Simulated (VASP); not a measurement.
ZnO: single point with PBE+D3(BJ)

System: ZnO, a slab with vacuum.

```
Zn O
1.0
     3.27074    0.00000    0.00000
    -1.63537    2.83254    0.00000
     0.00000    0.00000   17.50000
Zn O
2 2
Direct
  0.33333 0.66667 0.25714
  0.33333 0.66667 0.50286
  0.66667 0.33333 0.25714
  0.66667 0.33333 0.50286
```

* Program: VASP 6.6.1
* Task: single point
* Functional: PBE
* Dispersion: D3(BJ)
* Potentials or basis: VASP PAW PBE potentials, release 64 (Zn, O)
* Cutoff: 520 eV
* k mesh: 9 × 9 × 1
* Occupations: gaussian, width 0.05 eV
* Spin: no spin polarisation
* Dipole correction: yes
* Further INCAR settings: ALGO = Normal; EDIFF = 1e-06; NBANDS = 26; NELMDL = -8

| Property | Result |
| --- | --- |
| Largest force | 0.052 eV/Å |
| Band gap on the k mesh | 1.36 eV |
| Dispersion energy per atom | -0.102 eV |

Forces on the atoms (eV/Å):
```
Zn   0.000  0.000  0.052
Zn   0.000  0.000 -0.052
O    0.000  0.000  0.000
O    0.000  0.000  0.000
```

Levels at points of the mesh, in eV from the valence-band top:
```
           k point  band 15  band 16  band 17  band 18  band 19  band 20  band 21  band 22
(0.00, 0.00, 0.00)     0.00     0.00     0.00     0.00     1.36     2.07     4.44     5.12
```

Wall time 2.4 min on 1 thread of Intel Xeon 8259CL, on a shared host, peak memory 0.29 GiB.
